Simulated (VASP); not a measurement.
# Hf6Si6O25 (a cell with a defect) in VASP: relaxation of the atoms with PBE

Aim: the relaxation of the atoms of Hf6Si6O25 (a cell with a defect) with PBE.

All numbers are computed with VASP 6.6.1; they aren't measurements. Logs are shortened: lines on timing, memory, paths and dates and some standing lists are left out, and cuts for length are marked.

### 1 The cell of the first run

The cell holds a defect, 37 atoms: a = 6.645 Å, b = 6.645 Å, c = 10.173 Å, α = 109.06°, β = 109.06°, γ = 90.00°.

### 2 Relaxation of the atoms, PBE

Input file INCAR:

```
  ALGO = Normal
  EDIFF = 1E-7
  EDIFFG = -0.03
  ENCUT = 520
  GGA = PE
  IBRION = 2
  ISIF = 2
  ISMEAR = 0
  KPAR = 2
  LASPH = T
  LCHARG = F
  LREAL = Auto
  LWAVE = F
  NELECT = 236.0
  NELM = 80
  NSW = 60
  PREC = Accurate
  SIGMA = 0.02
```

Input file KPOINTS:

```
k-points
0
Gamma
  2 2 2
```

Input file POSCAR:

```
Hf6Si6O25
1.0
   -6.6449050321      0.0000000000      0.0000000000
    0.0000000000     -6.6449050321      0.0000000000
    3.3224525161      3.3224525161      9.0224221621
Hf Si O
6 6 25
Direct
    0.6642591231      0.6792905443      0.3365988069
    1.0037246306     -0.0024421507     -0.0036169388
    0.3289323705      0.3276692680      0.6592211703
    0.7484854924      0.2557662280      0.4963205343
    0.0881183367      0.5807977186      0.1603605114
    0.4137567870      0.9123008654      0.8278745224
    0.2452792591      0.7435642058      0.4945616265
    0.5835650382      0.0908091832      0.1639815238
    0.9207289722      0.4168253821      0.8300560215
    0.8316899367      0.8340324499      0.6648300958
    0.1697897402      0.1658602994      0.3281897954
    0.4878446760      0.4894100962     -0.0115452491
    0.1137540351      0.2880693539      0.2067008800
    0.4371037414      0.6178337216      0.8725048005
    0.7750798124      0.9594495725      0.5446171681
    0.0018795726      0.6751785954      0.3744064874
    0.3413694602      0.0190273680      0.0403185417
    0.6737154496      0.3469372115      0.7101623408
    0.3695161244      0.6890686169      0.3740129320
    0.7097263293      0.0287602514      0.0439981037
    0.0343854366      0.3630797883      0.7021689538
    0.7636799157      0.5914679422      0.5429638223
    0.1198771653      0.9216399615      0.2087950704
    0.4053343581      0.2454452581      0.8642077909
    0.4114230982      0.2308709753      0.4526363758
    0.7451140290      0.6798529057      0.1404193171
    0.0765540339      0.8804701688      0.7821850308
    0.3125343692      0.6230879280      0.6166819941
    0.6343019680      0.9746623044      0.2900122029
    1.0024477024      0.2807580587      0.9427225896
    0.3040229626      0.9885686976      0.6123472498
    0.6424612476      0.3363958161      0.2838992944
    0.9771334600      0.6540071928      0.9509287646
    0.7089315699      0.8973578269      0.7856844193
    0.0396717009      0.2232103432      0.4451666739
    0.3814877336      0.5552375119      0.1182376892
    0.7418793863      0.4374708231      1.0704638252
```

Potentials or basis: VASP PAW PBE potentials, release 64 (Hf_pv, Si, O).

Command:

```
cat potpaw_PBE.64/Hf_pv/POTCAR potpaw_PBE.64/Si/POTCAR potpaw_PBE.64/O/POTCAR > POTCAR
mpirun -np 4 vasp_std > vasp.out
```

OUTCAR:

```text
EDIFF = 1E-7
   EDIFFG = -0.03
   ENCUT = 520
   GGA = PE
   IBRION = 2
   ISIF = 2
   ISMEAR = 0
   LASPH = T
   LREAL = Auto
   NELECT = 236.0
   NELM = 80
   NSW = 60
   PREC = Accurate

 ion  position               nearest neighbor table
   1  0.664  0.679  0.337-  19 2.11  16 2.15  32 2.16  29 2.16  15 2.21  26 2.23  22 2.25  36 2.29
                            37 2.87  10 2.96  12 3.14   4 3.60   5 3.61   4 3.64   5 3.76
   2  0.004  0.998  0.996-  30 2.12  17 2.13  20 2.16  33 2.17  13 2.26  23 2.27  27 2.27  34 2.28
                            10 2.99  11 2.99   6 3.62   5 3.63   5 3.64   6 3.69
   3  0.329  0.328  0.659-  21 2.14  28 2.14  31 2.14  18 2.17  24 2.23  25 2.24  14 2.28  35 2.28
                            12 2.97  11 2.99   4 3.63   4 3.64   6 3.65   6 3.66
   4  0.748  0.256  0.496-  22 2.12  25 2.13  35 2.16  15 2.17  29 2.21  21 2.22  18 2.28  32 2.28
                             8 3.00   9 3.01   1 3.60   3 3.63   3 3.64   1 3.64
   5  0.088  0.581  0.160-  36 2.12  13 2.14  23 2.15  33 2.23  19 2.25  37 2.26  16 2.32  26 2.34
                            30 2.34   9 2.98   7 3.02   1 3.61   2 3.63   2 3.64   1 3.76
   6  0.414  0.912  0.828-  24 2.13  27 2.13  34 2.14  14 2.14  17 2.25  28 2.26  31 2.30  20 2.32
                             7 3.01   8 3.03   2 3.62   3 3.65   3 3.66   2 3.69
   7  0.245  0.744  0.495-  31 1.63  16 1.63  28 1.63  19 1.64   6 3.01   5 3.02
   8  0.584  0.091  0.164-  17 1.64  32 1.64  20 1.64  29 1.65   4 3.00   6 3.03
   9  0.921  0.417  0.830-  33 1.60  30 1.64  18 1.65  21 1.65   5 2.98   4 3.01
  10  0.832  0.834  0.665-  27 1.63  22 1.63  34 1.63  15 1.64   1 2.96   2 2.99
  11  0.170  0.166  0.328-  23 1.63  13 1.64  25 1.64  35 1.64   3 2.99   2 2.99
  12  0.488  0.489  0.988-  14 1.62  36 1.63  24 1.65  37 1.71  26 1.98   3 2.97   1 3.14
  13  0.114  0.288  0.207-  11 1.64   5 2.14   2 2.26
  14  0.437  0.618  0.873-  12 1.62   6 2.14   3 2.28
  15  0.775  0.959  0.545-  10 1.64   4 2.17   1 2.21
  16  0.002  0.675  0.374-   7 1.63   1 2.15   5 2.32
  17  0.341  0.019  0.040-   8 1.64   2 2.13   6 2.25
  18  0.674  0.347  0.710-   9 1.65   3 2.17   4 2.28
  19  0.370  0.689  0.374-   7 1.64   1 2.11   5 2.25
  20  0.710  0.029  0.044-   8 1.64   2 2.16   6 2.32
  21  0.034  0.363  0.702-   9 1.65   3 2.14   4 2.22
  22  0.764  0.591  0.543-  10 1.63   4 2.12   1 2.25
  23  0.120  0.922  0.209-  11 1.63   5 2.15   2 2.27
  24  0.405  0.245  0.864-  12 1.65   6 2.13   3 2.23
  25  0.411  0.231  0.453-  11 1.64   4 2.13   3 2.24
  26  0.745  0.680  0.140-  37 1.53  12 1.98   1 2.23   5 2.34
  27  0.077  0.880  0.782-  10 1.63   6 2.13   2 2.27
  28  0.313  0.623  0.617-   7 1.63   3 2.14   6 2.26
  29  0.634  0.975  0.290-   8 1.65   1 2.16   4 2.21
  30  0.002  0.281  0.943-   9 1.64   2 2.12   5 2.34
  31  0.304  0.989  0.612-   7 1.63   3 2.14   6 2.30
  32  0.642  0.336  0.284-   8 1.64   1 2.16   4 2.28
  33  0.977  0.654  0.951-   9 1.60   2 2.17   5 2.23
  34  0.709  0.897  0.786-  10 1.63   6 2.14   2 2.28
  35  0.040  0.223  0.445-  11 1.64   4 2.16   3 2.28
  36  0.381  0.555  0.118-  12 1.63   5 2.12   1 2.29
  37  0.742  0.437  0.070-  26 1.53  12 1.71   5 2.26   1 2.87

  LATTYP: Found a body centered tetragonal cell.
 ALAT       =     6.6449050321
 C/A-ratio  =     2.7155910035

  Lattice vectors:

 A1 = (  -3.3224525161,   3.3224525160,  -9.0224221621)
 A2 = (   3.3224525160,  -3.3224525161,  -9.0224221621)
 A3 = (  -3.3224525160,  -3.3224525160,   9.0224221621)

Analysis of symmetry for initial positions (statically):
=====================================================================
 Subroutine PRICEL returns:
 Original cell was already a primitive cell.

 Routine SETGRP: Setting up the symmetry group for a
 body centered tetragonal supercell.

 Subroutine GETGRP returns: Found  1 space group operations
 (whereof  1 operations were pure point group operations)
 out of a pool of 16 trial point group operations.

The static configuration has the point symmetry C_1 .

Analysis of symmetry for dynamics (positions and initial velocities):
=====================================================================
 Subroutine PRICEL returns:
 Original cell was already a primitive cell.

 Routine SETGRP: Setting up the symmetry group for a
 body centered tetragonal supercell.

 Subroutine GETGRP returns: Found  1 space group operations
 (whereof  1 operations were pure point group operations)
 out of a pool of 16 trial point group operations.

The dynamic configuration has the point symmetry C_1 .

 Subroutine INISYM returns: Found  1 space group operations
 (whereof  1 operations are pure point group operations),
 and found     1 'primitive' translations

----------------------------------------------------------------------------------------

                                     Primitive cell

[... 125 lines left out ...]
   k-points           NKPTS =      8   k-points in BZ     NKDIM =      8   number of bands    NBANDS=    142
   number of dos      NEDOS =    301   number of ions     NIONS =     37
   total plane-waves  NPLWV = 200000
   dimension x,y,z NGX =    50 NGY =   50 NGZ =   80
   dimension x,y,z NGXF=   100 NGYF=  100 NGZF=  160
   ions per type =               6   6  25
   NGX,Y,Z   is equivalent  to a cutoff of  12.51, 12.51, 13.07 a.u.
   NGXF,Y,Z  is equivalent  to a cutoff of  25.02, 25.02, 26.15 a.u.
 SYSTEM =  unknown system
   PREC   = accura    normal or accurate (medium, high low for compatibility)
   ISTART =      0    job   : 0-new  1-cont  2-samecut
   ICHARG =      2    charge: 1-file 2-atom 10-const
   ISPIN  =      1    spin polarized calculation?
   LNONCOLLINEAR =      F non collinear calculations
   LSORBIT =      F    spin-orbit coupling
   LASPH  =      T    aspherical Exc in radial PAW
   ENCUT  =  520.0 eV  38.22 Ry    6.18 a.u.  12.36 12.36 18.91*2*pi/ulx,y,z
   NELM   =     80;   NELMIN=  2; NELMDL= -5     # of ELM steps
   EDIFF  = 0.1E-06   stopping-criterion for ELM
   LREAL  =      T    real-space projection
   EDIFFG = -.3E-01   stopping-criterion for IOM
   NSW    =     60    number of steps for IOM
   IBRION =      2    ionic relax: 0-MD 1-quasi-New 2-CG
   NFREE  =      1    steps in history (QN), initial steepest desc. (CG)
   ISIF   =      2    stress and relaxation
   ISYM   =      2    0-nonsym 1-usesym 2-fastsym
   POTIM  = 0.5000    time-step for ionic-motion
   TEBEG  =    0.0;   TEEND  =   0.0 temperature during run
   PSTRESS=    0.0 pullay stress
   NELECT =     236.0000    total number of electrons
   NUPDOWN=      -1.0000    fix difference up-down
   EMIN   =  10.00;   EMAX   =-10.00  energy-range for DOS
   EFERMI =   0.00;   METHOD = LEGACY
   ISMEAR =     0;   SIGMA  =   0.02  broadening in eV -4-tet -1-fermi 0-gaus
   EFERMI_NEDOS =   21; number of points for ismear=-14 and -15
   IALGO  =     38    algorithm
   IMIX   =      4    mixing-type and parameters
     AMIX     =   0.40;   BMIX     =  1.00
     AMIX_MAG =   1.60;   BMIX_MAG =  1.00
  volume/ion in A,a.u.               =      10.77        72.66
  Fermi-wavevector in a.u.,A,eV,Ry     =   1.374924  2.598229 25.720660  1.890415
  Thomas-Fermi vector in A             =   2.500306
   LORBIT       =      0    0 simple, 1 ext, 2 COOP (PROOUT), +10 PAW based schemes
   GGA     = PE    functional components
   LHFCALC =     F    Hartree Fock is set to
   AEXX    =    0.0000 exact exchange contribution
   IVDW    =     0    specifies the selected vdW correction
   LEPSILON=     F    determine dielectric tensor
   LRPA    =     F    only Hartree local field effects (RPA)
 conjugate gradient relaxation of ions
 non-spin polarized calculation
 Gauss-broadening in eV      SIGMA  =   0.02
  energy-cutoff  :      520.00
  volume of cell :      398.38
 maximum number of plane-waves:     10770
 NGX is ok and might be reduce to    50
   NGX = 25   NGY = 25   NGZ = 37

--------------------------------------- Ionic step        1  -------------------------------------------

 number of electron     236.0000004 magnetization

 Free energy of the ion-electron system (eV)
  ---------------------------------------------------
  ext. energy  EPLUGINS =         0.00000000
  ---------------------------------------------------
  free energy    TOTEN  =      -311.73894543 eV

  energy without entropy =     -311.73534706  energy(sigma->0) =     -311.73714624

------------------------ aborting loop because EDIFF is reached ----------------------------------------

  FORCE on cell =-STRESS in cart. coord.  units (eV):
  Direction    XX          YY          ZZ          XY          YZ          ZX
  --------------------------------------------------------------------------------------
  -------------------------------------------------------------------------------------
  Total       22.5758048     34.5873395     26.4157218     -2.9759074     -8.0176427      1.7344910
  in kB       90.7931583    139.0999707    106.2361597    -11.9682126    -32.2445691      6.9756060
  external PRESSURE =     112.0430962 kB  Pullay stress =       0.0000000 kB
[... 194 lines left out ...]
  FREE ENERGIE OF THE ION-ELECTRON SYSTEM (eV)
  ---------------------------------------------------
  free  energy   TOTEN  =      -315.8301543879 eV

  energy  without entropy=     -315.8301543879  energy(sigma->0) =     -315.83015439

[... ionic steps 4 to 41 ...]

--------------------------------------- Ionic step       42  -------------------------------------------

 number of electron     235.9999992 magnetization

------------------------ aborting loop because EDIFF is reached ----------------------------------------
[... 137 lines left out ...]
--------------------------------------- Ionic step       44  -------------------------------------------

 number of electron     235.9999992 magnetization

 Free energy of the ion-electron system (eV)
  ---------------------------------------------------
  ext. energy  EPLUGINS =         0.00000000
  ---------------------------------------------------
  free energy    TOTEN  =      -318.03599229 eV

  energy without entropy =     -318.03599229  energy(sigma->0) =     -318.03599229

 E-fermi :   4.8254     XC(G=0): -11.1492

 val. band max:        4.6391891864   @ k =   0.5000   0.0000   0.5000
 cond. band min:       8.3104825581   @ k =   0.5000   0.5000  -0.0000
 fundamental gap:      3.6712933717
 Fermi energy:         4.8253932889

 k-point     1 :       0.0000    0.0000    0.0000
  band No.  band energies     occupation
      1     -26.4871      2.00000
      2     -26.4681      2.00000
      3     -26.4218      2.00000
      4     -26.3127      2.00000
      5     -26.2842      2.00000
      6     -26.2697      2.00000
[... 1053 lines left out ...]
    129       9.5750      0.00000
    130       9.6202      0.00000
 [bands above 130 left out]

------------------------ aborting loop because EDIFF is reached ----------------------------------------

  FORCE on cell =-STRESS in cart. coord.  units (eV):
  Direction    XX          YY          ZZ          XY          YZ          ZX
  --------------------------------------------------------------------------------------
  -------------------------------------------------------------------------------------
  Total       18.0877206     16.5342262     17.5084142     -0.1735630     -3.6098233      2.2479835
  in kB       72.7434211     66.4957296     70.4136237     -0.6980188    -14.5176336      9.0407194
  external PRESSURE =      69.8842581 kB  Pullay stress =       0.0000000 kB
[... 52 lines left out ...]
  FREE ENERGIE OF THE ION-ELECTRON SYSTEM (eV)
  ---------------------------------------------------
  free  energy   TOTEN  =      -318.0359922926 eV

  energy  without entropy=     -318.0359922926  energy(sigma->0) =     -318.03599229

 reached required accuracy - stopping structural energy minimisation
```

Run time: 77 min. Hardware: 4 MPI ranks of Intel Xeon Platinum 8488C (Sapphire Rapids), shared host; peak memory 0.43 GiB.

What came out:

```
Free energy                  : -318.0360 eV
Energy gained by relaxing    : 170.2 meV/atom
Ionic steps                  : 44
Largest force after relaxing : 0.026 eV/Å
```

Forces on the atoms (eV/Å):
```
Hf   0.004 -0.006  0.002
Hf  -0.005  0.005 -0.007
Hf   0.001 -0.003  0.013
Hf  -0.005  0.000  0.008
Hf   0.003  0.008 -0.004
Hf  -0.007  0.003 -0.010
Si   0.007  0.003  0.008
Si  -0.002 -0.004  0.009
Si   0.015  0.010 -0.003
Si  -0.006  0.001 -0.010
Si   0.007 -0.007 -0.001
Si  -0.007  0.004 -0.002
O    0.008 -0.005  0.000
O   -0.005  0.014  0.002
O   -0.007  0.020 -0.002
O    0.001 -0.012 -0.007
O    0.004  0.003  0.000
O   -0.014  0.007  0.011
O    0.005 -0.001  0.000
O   -0.011 -0.002 -0.004
O    0.015  0.007  0.001
O   -0.006  0.001  0.002
O   -0.001  0.003 -0.001
O    0.008 -0.010  0.008
O    0.005  0.004 -0.001
O    0.009  0.004  0.001
O    0.005 -0.007  0.007
O   -0.002 -0.003 -0.005
O    0.006 -0.004 -0.006
O    0.010  0.004  0.009
O   -0.005 -0.007 -0.004
O   -0.006 -0.006 -0.001
O   -0.005  0.001  0.001
O    0.002 -0.003  0.001
O   -0.005  0.005  0.002
O   -0.005 -0.007 -0.003
O   -0.011 -0.018 -0.015
```

Step by step:
| step | energy change (eV) | largest force (eV/Å) | pressure (GPa) |
| --- | --- | --- | --- |
| 1 | 0.0000 | 7.4625 | 11.20 |
| 3 | -4.0912 | 4.8733 | 8.27 |
| 5 | -4.9204 | 3.6307 | 7.62 |
| 7 | -5.5970 | 1.3758 | 7.58 |
| 9 | -5.8451 | 1.0179 | 7.82 |
| 11 | -5.9763 | 0.8173 | 7.86 |
| 13 | -6.0540 | 0.5021 | 7.68 |
| 15 | -6.1092 | 0.5003 | 7.50 |
| 17 | -6.1538 | 0.4870 | 7.57 |
| 19 | -6.2001 | 0.4529 | 7.53 |
| 21 | -6.2324 | 0.3203 | 7.31 |
| 23 | -6.2513 | 0.3050 | 7.17 |
| 25 | -6.2645 | 0.2055 | 7.13 |
| 27 | -6.2752 | 0.2038 | 7.10 |
| 29 | -6.2844 | 0.1531 | 7.01 |
| 31 | -6.2894 | 0.1450 | 6.99 |
| 33 | -6.2923 | 0.0963 | 7.00 |
| 35 | -6.2943 | 0.0683 | 7.00 |
| 37 | -6.2954 | 0.0801 | 7.01 |
| 39 | -6.2962 | 0.0621 | 7.01 |
| 41 | -6.2966 | 0.0314 | 7.01 |
| 43 | -6.2969 | 0.0463 | 6.99 |
| 44 | -6.2970 | 0.0259 | 6.99 |

Final structure:
```
CELL_PARAMETERS angstrom
-6.64491 0.00000 0.00000
0.00000 -6.64491 0.00000
3.32245 3.32245 9.02242
ATOMIC_POSITIONS crystal
Hf 0.65265 0.67988 0.32606
Hf 0.98985 0.01885 0.99673
Hf 0.33345 0.33433 0.67151
Hf 0.74377 0.26126 0.49894
Hf 0.04704 0.58069 0.15332
Hf 0.41066 0.91617 0.83232
Si 0.24508 0.74471 0.49570
Si 0.57368 0.08602 0.16585
Si 0.92618 0.41214 0.83211
Si 0.82892 0.83558 0.66378
Si 0.16370 0.16870 0.33058
Si 0.54659 0.49152 0.00479
O 0.10682 0.29160 0.20811
O 0.45680 0.61297 0.87558
O 0.77660 0.96602 0.54739
O 0.99845 0.67542 0.38152
O 0.33157 0.01707 0.04045
O 0.67735 0.34680 0.71151
O 0.36499 0.69047 0.37399
O 0.69877 0.00809 0.04605
O 0.03410 0.37732 0.70112
O 0.75147 0.59363 0.54270
O 0.11325 0.92600 0.20995
O 0.40727 0.24544 0.86358
O 0.40423 0.24303 0.45777
O 0.74619 0.69065 0.15276
O 0.07421 0.87121 0.77900
O 0.31585 0.62841 0.62162
O 0.60693 0.98830 0.29965
O 0.05203 0.27106 0.93075
O 0.30168 0.99144 0.61265
O 0.64659 0.33546 0.28129
O 0.97654 0.66087 0.95097
O 0.70877 0.90712 0.78764
O 0.03011 0.22288 0.44498
O 0.39734 0.54679 0.11811
O 0.77008 0.36389 0.01226
```

Caveat: the k points lie up to 0.50 Å⁻¹ apart; the cell carries a net charge on a neutralising background, which shifts energy and pressure; the cell is charged against a uniform background, so pressure and absolute levels hang on convention; spin-orbit coupling is left out, which moves the levels of the heavy elements.
